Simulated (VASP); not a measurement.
# Te2PtWS2 (an interface model) in VASP: single point with PBEsol+D3(BJ)

Aim: the single point of Te2PtWS2 (an interface model) with PBEsol+D3(BJ).

All numbers are computed with VASP 6.6.1; they aren't measurements. Logs are shortened: lines on timing, memory, paths and dates and some standing lists are left out, and cuts for length are marked.

### 1 The cell of the first run

The cell holds layers of an interface, 6 atoms: a = 3.480 Å, b = 3.480 Å, c = 24.300 Å, α = 90.00°, β = 90.00°, γ = 120.00°.

### 2 Single point, PBEsol+D3(BJ)

INCAR reads:

```
SYSTEM = Te2PtWS2
PREC = Accurate
ENCUT = 400
EDIFF = 1E-6
ISMEAR = 0
SIGMA = 0.04
LREAL = .FALSE.
LASPH = .TRUE.
NELM = 120
ALGO = Normal
ISIF = 2
LWAVE = .FALSE.
LCHARG = .TRUE.
LDIPOL = .TRUE.
IDIPOL = 3
DIPOL = 0.5 0.5 0.512
GGA = PS
IVDW = 12
LELF = .TRUE.
LVHAR = .TRUE.
LVACPOTAV = .TRUE.
NBANDS = 33
GGA_COMPAT = .FALSE.
NELMDL = -8
```

KPOINTS reads:

```
Automatic mesh
0
G
  12 12 1
  0 0 0
```

POSCAR reads:

```
Te2PtWS2
1.0
    3.4798004425      0.0000000000      0.0000000000
   -1.7399002213      3.0135955833      0.0000000000
    0.0000000000      0.0000000000     24.3000000000
Te W S Pt
2 1 2 1
Direct
    0.6666666667      0.3333333333      0.3013070835
    0.6666666667      0.3333333333      0.4503746747
    0.3333333333      0.6666666667      0.3758268166
    0.6666666667      0.3333333333      0.5972173805
    0.0000000000      0.0000000000      0.6997272741
    0.3333333333      0.6666666667      0.6483862768
```

Potentials or basis: VASP PAW PBE potentials, release 64 (Te, W_sv, S, Pt).

Launch:

```bash
$ cat potpaw_PBE.64/Te/POTCAR potpaw_PBE.64/W_sv/POTCAR potpaw_PBE.64/S/POTCAR potpaw_PBE.64/Pt/POTCAR > POTCAR
$ mpirun -np 1 vasp_std > vasp.out
```

OUTCAR:

```text
SYSTEM = Te2PtWS2
   PREC = Accurate
   ENCUT = 400
   EDIFF = 1E-6
   ISMEAR = 0
   LREAL = .FALSE.
   LASPH = .TRUE.
   NELM = 120
   ISIF = 2
   GGA = PS
   IVDW = 12
   NELMDL = -8
 IVDW          = 12

 ion  position               nearest neighbor table
   1  0.667  0.333  0.301-   3 2.70   3 2.70   3 2.70   2 3.62
   2  0.667  0.333  0.450-   3 2.71   3 2.71   3 2.71   1 3.62
   3  0.333  0.667  0.376-   1 2.70   1 2.70   1 2.70   2 2.71   2 2.71   2 2.71
   4  0.667  0.333  0.597-   6 2.36   6 2.36   6 2.36
   5  0.000  0.000  0.700-   6 2.36   6 2.36   6 2.36
   6  0.333  0.667  0.648-   4 2.36   4 2.36   4 2.36   5 2.36   5 2.36   5 2.36

  LATTYP: Found a hexagonal cell.
 ALAT       =     3.4798004425
 C/A-ratio  =     6.9831590637

  Lattice vectors:

 A1 = (   3.4798004425,   0.0000000000,   0.0000000000)
 A2 = (  -1.7399002213,   3.0135955833,   0.0000000000)
 A3 = (   0.0000000000,   0.0000000000,  24.3000000000)

Analysis of symmetry for initial positions (statically):
=====================================================================
 Subroutine PRICEL returns:
 Original cell was already a primitive cell.

 Routine SETGRP: Setting up the symmetry group for a
 hexagonal supercell.

 Subroutine GETGRP returns: Found  6 space group operations
 (whereof  6 operations were pure point group operations)
 out of a pool of 24 trial point group operations.

The static configuration has the point symmetry C_3v.

Analysis of symmetry for dynamics (positions and initial velocities):
=====================================================================
 Subroutine PRICEL returns:
 Original cell was already a primitive cell.

 Routine SETGRP: Setting up the symmetry group for a
 hexagonal supercell.

 Subroutine GETGRP returns: Found  6 space group operations
 (whereof  6 operations were pure point group operations)
 out of a pool of 24 trial point group operations.

The dynamic configuration has the point symmetry C_3v.

 Subroutine INISYM returns: Found  6 space group operations
 (whereof  6 operations are pure point group operations),
 and found     1 'primitive' translations

----------------------------------------------------------------------------------------

                                     Primitive cell

  volume of cell :     254.8271

  direct lattice vectors                    reciprocal lattice vectors
     3.479800443  0.000000000  0.000000000     0.287372801  0.165914764  0.000000000
    -1.739900221  3.013595583  0.000000000     0.000000000  0.331829528  0.000000000
     0.000000000  0.000000000 24.300000000     0.000000000  0.000000000  0.041152263

  length of vectors
     3.479800443  3.479800443 24.300000000     0.331829528  0.331829528  0.041152263

  position of ions in fractional coordinates (direct lattice)
     0.666666667  0.333333333  0.301307083
     0.666666667  0.333333333  0.450374675
     0.333333333  0.666666667  0.375826817
     0.666666667  0.333333333  0.597217380
     0.000000000  0.000000000  0.699727274
     0.333333333  0.666666667  0.648386277

  ion indices of the primitive-cell ions
   primitive index   ion index
                 1           1
                 2           2
                 3           3
                 4           4
                 5           5
                 6           6

----------------------------------------------------------------------------------------

 KPOINTS: Automatic mesh

Automatic generation of k-mesh.
 Grid dimensions read from file:
 generate k-points for:   12   12    1

 Generating k-lattice:

  Cartesian coordinates                     Fractional coordinates (reciprocal lattice)
     0.023947733  0.013826230  0.000000000     0.083333333  0.000000000  0.000000000
     0.000000000  0.027652461  0.000000000     0.000000000  0.083333333  0.000000000
     0.000000000  0.000000000  0.041152263     0.000000000  0.000000000  1.000000000

  Length of vectors
     0.027652461  0.027652461  0.041152263

  Shift w.r.t. Gamma in fractional coordinates (k-lattice)
     0.000000000  0.000000000  0.000000000

 Subroutine IBZKPT returns following result:
 ===========================================

 Found     19 irreducible k-points:

 Following reciprocal coordinates:
            Coordinates               Weight
  0.000000  0.000000  0.000000      1.000000
  0.083333  0.000000  0.000000      6.000000
  0.166667 -0.000000  0.000000      6.000000
  0.250000 -0.000000  0.000000      6.000000
  0.333333  0.000000  0.000000      6.000000
  0.416667 -0.000000  0.000000      6.000000
[... 11 lines left out ...]
  0.333333  0.250000  0.000000     12.000000
  0.333333  0.333333  0.000000      2.000000
   k-points           NKPTS =     19   k-points in BZ     NKDIM =     19   number of bands    NBANDS=     33
   number of dos      NEDOS =    301   number of ions     NIONS =      6
   total plane-waves  NPLWV =  92160
   dimension x,y,z NGX =    24 NGY =   24 NGZ =  160
   dimension x,y,z NGXF=    48 NGYF=   48 NGZF=  320
   ions per type =               2   1   2   1
   NGX,Y,Z   is equivalent  to a cutoff of  11.47, 11.47, 10.95 a.u.
   NGXF,Y,Z  is equivalent  to a cutoff of  22.93, 22.93, 21.89 a.u.
 SYSTEM =  Te2PtWS2
   PREC   = accura    normal or accurate (medium, high low for compatibility)
   ISTART =      0    job   : 0-new  1-cont  2-samecut
   ICHARG =      2    charge: 1-file 2-atom 10-const
   ISPIN  =      1    spin polarized calculation?
   LNONCOLLINEAR =      F non collinear calculations
   LSORBIT =      F    spin-orbit coupling
   LASPH  =      T    aspherical Exc in radial PAW
   ENCUT  =  400.0 eV  29.40 Ry    5.42 a.u.   5.67  5.67 39.63*2*pi/ulx,y,z
   NELM   =    120;   NELMIN=  2; NELMDL= -8     # of ELM steps
   EDIFF  = 0.1E-05   stopping-criterion for ELM
   LREAL  =      F    real-space projection
   EDIFFG = 0.1E-04   stopping-criterion for IOM
   NSW    =      0    number of steps for IOM
   IBRION =     -1    ionic relax: 0-MD 1-quasi-New 2-CG
   NFREE  =      0    steps in history (QN), initial steepest desc. (CG)
   ISIF   =      2    stress and relaxation
   ISYM   =      2    0-nonsym 1-usesym 2-fastsym
   POTIM  = 0.5000    time-step for ionic-motion
   TEBEG  =    0.0;   TEEND  =   0.0 temperature during run
   PSTRESS=    0.0 pullay stress
   NELECT =      48.0000    total number of electrons
   NUPDOWN=      -1.0000    fix difference up-down
   EMIN   =  10.00;   EMAX   =-10.00  energy-range for DOS
   EFERMI =   0.00;   METHOD = LEGACY
   ISMEAR =     0;   SIGMA  =   0.04  broadening in eV -4-tet -1-fermi 0-gaus
   EFERMI_NEDOS =   21; number of points for ismear=-14 and -15
   IALGO  =     38    algorithm
   IMIX   =      4    mixing-type and parameters
     AMIX     =   0.40;   BMIX     =  1.00
     AMIX_MAG =   1.60;   BMIX_MAG =  1.00
  volume/ion in A,a.u.               =      42.47       286.61
  Fermi-wavevector in a.u.,A,eV,Ry     =   0.938440  1.773395 11.982249  0.880670
  Thomas-Fermi vector in A             =   2.065652
   LORBIT       =      0    0 simple, 1 ext, 2 COOP (PROOUT), +10 PAW based schemes
   GGA     = PS    functional components
   LHFCALC =     F    Hartree Fock is set to
   AEXX    =    0.0000 exact exchange contribution
   IVDW    =    12    specifies the selected vdW correction
   LEPSILON=     F    determine dielectric tensor
   LRPA    =     F    only Hartree local field effects (RPA)
 non-spin polarized calculation
 Gauss-broadening in eV      SIGMA  =   0.04
  energy-cutoff  :      400.00
  volume of cell :      254.83
 maximum number of plane-waves:      4663
 NGX is ok and might be reduce to    24
   NGX = 11   NGY = 11   NGZ = 79

 dipolmoment           0.000000      0.000000     -0.002195 electrons x Angstroem

 number of electron      48.0000005 magnetization

 dipolmoment           0.000000      0.000000      0.012533 electrons x Angstroem

 Free energy of the ion-electron system (eV)
  ---------------------------------------------------
  ext. energy  EPLUGINS =         0.00000000
  ---------------------------------------------------
  free energy    TOTEN  =       -37.92274115 eV

  energy without entropy =      -37.92274115  energy(sigma->0) =      -37.92274115

 E-fermi :   1.6676     XC(G=0):  -5.9215

 val. band max:        1.4352810875   @ k =   0.3333   0.3333   0.0000
 cond. band min:       1.9388340160   @ k =   0.2500   0.2500   0.0000
 fundamental gap:      0.5035529284
 Fermi energy:         1.6675742398

 k-point     1 :       0.0000    0.0000    0.0000
  band No.  band energies     occupation
      1     -72.3539      2.00000
      2     -36.6116      2.00000
      3     -36.5205      2.00000
      4     -36.5205      2.00000
      5     -14.2515      2.00000
      6     -11.9415      2.00000
[... 25 lines left out ...]
     32       5.7720      0.00000
     33       6.1563      0.00000

 k-point     2 :       0.0833    0.0000    0.0000
  band No.  band energies     occupation
      1     -72.3536      2.00000
      2     -36.6099      2.00000
      3     -36.5290      2.00000
      4     -36.5225      2.00000
      5     -14.1566      2.00000
      6     -11.9447      2.00000
[... 25 lines left out ...]
     32       5.9810      0.00000
     33       6.5779      0.00000
[... 574 lines left out ...]
     32       6.9086      0.00000
     33       7.1120      0.00000

 k-point    19 :       0.3333    0.3333    0.0000
  band No.  band energies     occupation
      1     -72.3488      2.00000
      2     -36.6153      2.00000
      3     -36.6011      2.00000
      4     -36.5823      2.00000
      5     -12.1766      2.00000
      6     -12.1251      2.00000
[... 25 lines left out ...]
     32       6.4877      0.00000
     33       7.0258      0.00000

------------------------ aborting loop because EDIFF is reached ----------------------------------------

 Edisp (eV)   -2.06928

 E8    (eV) :    -1.4057

  FORCE on cell =-STRESS in cart. coord.  units (eV):
  Direction    XX          YY          ZZ          XY          YZ          ZX
  --------------------------------------------------------------------------------------
  -------------------------------------------------------------------------------------
  Total      -0.20247    -0.20247     0.02159     0.00000     0.00000     0.00000
  in kB      -1.27296    -1.27296     0.13576     0.00000     0.00000     0.00000
  external pressure =       -0.80 kB  Pullay stress =        0.00 kB

 VOLUME and BASIS-vectors are now :
 -----------------------------------------------------------------------------
  energy-cutoff  :      400.00
  volume of cell :      254.83
      direct lattice vectors                 reciprocal lattice vectors
     3.479800443  0.000000000  0.000000000     0.287372801  0.165914764  0.000000000
    -1.739900221  3.013595583  0.000000000     0.000000000  0.331829528  0.000000000
     0.000000000  0.000000000 24.300000000     0.000000000  0.000000000  0.041152263

 POSITION                                       TOTAL-FORCE (eV/Angst)
 -----------------------------------------------------------------------------------
      1.73990      1.00453      7.32176        -0.000000     -0.000000     -0.039034
      1.73990      1.00453     10.94410         0.000000     -0.000000      0.037730
     -0.00000      2.00906      9.13259        -0.000000      0.000000     -0.000939
      1.73990      1.00453     14.51238        -0.000000     -0.000000      0.025646
      0.00000      0.00000     17.00337         0.000000     -0.000000     -0.022377
     -0.00000      2.00906     15.75579        -0.000000     -0.000000     -0.001026
 -----------------------------------------------------------------------------------
    total drift:                                0.000000     -0.000000     -0.000995

  FREE ENERGIE OF THE ION-ELECTRON SYSTEM (eV)
  ---------------------------------------------------
  free  energy   TOTEN  =       -39.9920188209 eV

  energy  without entropy=      -39.9920188209  energy(sigma->0) =      -39.99201882

 vacuum level on the upper side and lower side of the slab         6.424         6.208
```

Run time: 3.5 min. Hardware: 1 thread of Intel Xeon 8481C, shared host; peak memory 0.37 GiB.

Results:

- Free energy: -39.9920 eV
- Largest force: 0.039 eV/Å
- Band gap on the k mesh: 0.50 eV (least direct gap 0.82 eV)
- Dispersion energy per atom: -0.345 eV

Forces on the atoms (eV/Å):
```
Te   0.000  0.000 -0.039
Te   0.000  0.000  0.038
W    0.000  0.000 -0.001
S    0.000  0.000  0.026
S    0.000  0.000 -0.022
Pt   0.000  0.000 -0.001
```

Caveat: the PAW data sets were made with another functional, which shifts forces and pressure a little; spin-orbit coupling is left out, which moves the levels of the heavy elements.
